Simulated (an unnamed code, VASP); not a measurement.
# Ag in VASP and in the unnamed code

```
Ag
1.0
     0.00000    2.00105    2.00105
     2.00105    0.00000    2.00105
     2.00105    2.00105    0.00000
Ag
1
Direct
  0.00000 0.00000 0.00000
```

Alike in both runs: task single point; functional PBEsol-based global hybrid with a share of 0.25 of exact exchange; k mesh 6 × 6 × 6; occupations fermi-dirac, width 0.05 eV; no spin polarisation.

```csv
,VASP,unnamed code
version,VASP 6.6.1,unnamed code
potentials or method,"VASP PAW PBE potentials, release 64 (Ag)",unnamed-code PAW
plane-wave cutoff (eV),520,420
valence electrons in the cell,11,19
```

VASP gave:

| Quantity | Value |
| --- | --- |
| gap on the k mesh at the Fermi level (eV) | none |
| pressure (GPa) | 7.0 |

**Question.** What did the unnamed code give for the same quantities?

**Answer.** gap on the k mesh at the Fermi level (eV): none; pressure (GPa): 7.2.

VASP's potentials were made for PBE, not for PBEsol-based global hybrid. A gap of «none» marks a metal or a gap that the smearing closes. VASP's potentials hold 11 valence electrons a cell and the unnamed code's 19, so a difference there can come from the potentials and not from the codes.

The k mesh is coarse, so the values compare programs but aren't converged.

Cost of the runs:

- unnamed code: 5.7 s of wall time on 2 threads of an Arm Neoverse V1, started by `dft run input.yaml --threads 2 --pin off --max-ram 5632MiB --backend cpu --events-out ev --progress --plain --runs-dir out`.

Each run was timed once on a host shared with other jobs, which can slow it. A time includes anything else that the run computed. The unnamed code was a development build.
